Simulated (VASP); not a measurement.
Input of a VASP 6.6.1 run:

File INCAR:

```
SYSTEM = Hf2CO2
PREC = Accurate ; ENCUT = 520
EDIFF = 1E-6 ; ISMEAR = 0
SIGMA = 0.04 ; LREAL = .False.
LASPH = .True. ; NELM = 120
ALGO = Normal ; ISIF = 2
LWAVE = .False. ; LCHARG = .False.
LDIPOL = .True. ; IDIPOL = 3
DIPOL = 0.5 0.5 0.620 ; GGA = PS
NBANDS = 26 ; GGA_COMPAT = .False.
NELMDL = -8
```

File KPOINTS:

```
regular mesh
0
Gamma
  12 12 1
  0 0 0
```

Contents of POSCAR:

```
Hf2CO2
1.0
    3.2446082269      0.0000000000      0.0000000000
   -1.6223041134      2.8099131499      0.0000000000
    0.0000000000      0.0000000000     25.9800000000
O Hf C
2 2 1
Direct
    0.0000000000      0.0000000000      0.5315957635
    0.3333333333      0.6666666667      0.7088085242
    0.3333333333      0.6666666667      0.5671900608
    0.0000000000      0.0000000000      0.6731163303
    0.6666666667      0.3333333333      0.6201496742
```

Potentials or basis: VASP PAW PBE potentials, release 64 (O, Hf_pv, C).

Run with:

```console
$ cat potpaw_PBE.64/O/POTCAR potpaw_PBE.64/Hf_pv/POTCAR potpaw_PBE.64/C/POTCAR > POTCAR
$ mpirun -np 1 vasp_std > vasp.out
```

Question: What does it give for the band gap on the k mesh?

Answer: 0.94 eV (least direct gap 2.09 eV).

Question: Predict the largest force.

Answer: 0.187 eV/Å.

Forces in eV/Å, atoms in the order of the input:
```
O    0.000  0.000  0.149
O    0.000  0.000 -0.187
Hf   0.000  0.000  0.113
Hf   0.000  0.000 -0.080
C    0.000  0.000  0.005
```

Caveat: the PAW data sets were made with another functional, which shifts forces and pressure a little; spin-orbit coupling is left out, which moves the levels of the heavy elements.

Cost: the PBEsol single point behind this (5 atoms in its input) took 1.7 min of wall time on one MPI rank of Intel Xeon 6975P-C (Granite Rapids). The host was shared with other jobs, which can slow a run.
